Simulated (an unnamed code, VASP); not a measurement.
MgO: VASP beside the unnamed code

The input INCAR:

```
PREC = Accurate
ENCUT = 840
EDIFF = 1E-6
ISMEAR = 0
SIGMA = 0.05
LREAL = F
LASPH = T
NELM = 120
ALGO = Normal
ISIF = 2
LWAVE = F
LCHARG = F
GGA = CA
NBANDS = 24
GGA_COMPAT = F
```

The input KPOINTS:

```
regular mesh
0
Gamma
  6 6 6
```

Contents of POSCAR:

```
MgO
1.0
    3.4863778627      0.0000000000      0.0000000000
   -1.7431889314      3.0192917963      0.0000000000
    0.0000000000      0.0000000000      4.1780412200
Mg O
2 2
Direct
    0.6706656418      0.3362607863      0.7500000000
    0.3373323085      0.6695941196      0.2500000000
    0.6666666667      0.3333333333      0.2500000000
    0.3333333333      0.6666666667      0.7500000000
```

Input for the unnamed code:

```yaml
crystal:
  lattice:
    - [3.4863778627, 0.0, 0.0]
    - [-1.7431889314, 3.0192917963, 0.0]
    - [0.0, 0.0, 4.17804122]
  atoms:
    - { symbol: Mg, position: [0.6706656418, 0.3362607863, 0.75] }
    - { symbol: Mg, position: [0.3373323085, 0.6695941196, 0.25] }
    - { symbol: O, position: [0.6666666667, 0.3333333333, 0.25] }
    - { symbol: O, position: [0.3333333333, 0.6666666667, 0.75] }
basis:
  ecutwfc: 420
kpoints:
  mp_grid: { grid: [6, 6, 6] }
hamiltonian:
  xc: lda
scf:
  occupations: { method: gaussian, width: 0.05 }
output:
  forces: true
  stress: true
  eigenvalues: true
```

Change from the starting cell: all Mg atoms moved +0.013 Å, as atom 1 along Cartesian [1 1 0].

Alike in both runs: task single point; functional LDA; k mesh 6 × 6 × 6; occupations gaussian, width 0.05 eV; no spin polarisation.

|  | VASP | unnamed code |
| --- | --- | --- |
| version | VASP 6.6.1 | unnamed code |
| potentials or method | VASP PAW LDA potentials, release 64 (Mg_sv, O) | scalar-relativistic, plane waves, PAW |
| plane-wave cutoff (eV) | 840 | 420 |
| valence electrons in the cell | 32 | 32 |

The unnamed code gave:

```
gap on the k mesh at the Fermi level (eV)                     : 3.34
least direct gap on the mesh (eV)                             : 3.34
pressure (GPa)                                                : -4.0
traceless stress, the component that is largest in VASP (GPa) : -0.17
rms of the force components (eV/Å)                            : 0.060
```

Problem. What did VASP give for the same quantities?

Solution. gap on the k mesh at the Fermi level (eV): 3.34; least direct gap on the mesh (eV): 3.34; pressure (GPa): -3.5; traceless stress, the component that is largest in VASP (GPa): -0.16; rms of the force components (eV/Å): 0.062.

LDA's correlation is that of Perdew and Zunger in VASP and of Perdew and Wang (1992) in the unnamed code. Atom by atom the forces differ by 0.002 eV/Å (rms over components).

Cost of the runs:

|  | VASP | unnamed code |
| --- | --- | --- |
| wall time | not given | 6.8 s |
| run on | 1 core | 1 thread |
| processor | Intel Xeon 6975P-C (Granite Rapids) | AMD EPYC (Zen 3) |
| launch command | `mpirun -np 1 vasp_std > vasp.out` | `dft run input.yaml --threads 1 --pin off --max-ram 2560MiB --backend cpu --events-out ev --progress --plain --runs-dir out` |

Each run was timed once on a shared host, so it is rough. A time includes anything else that the run computed. The unnamed code was a development build.
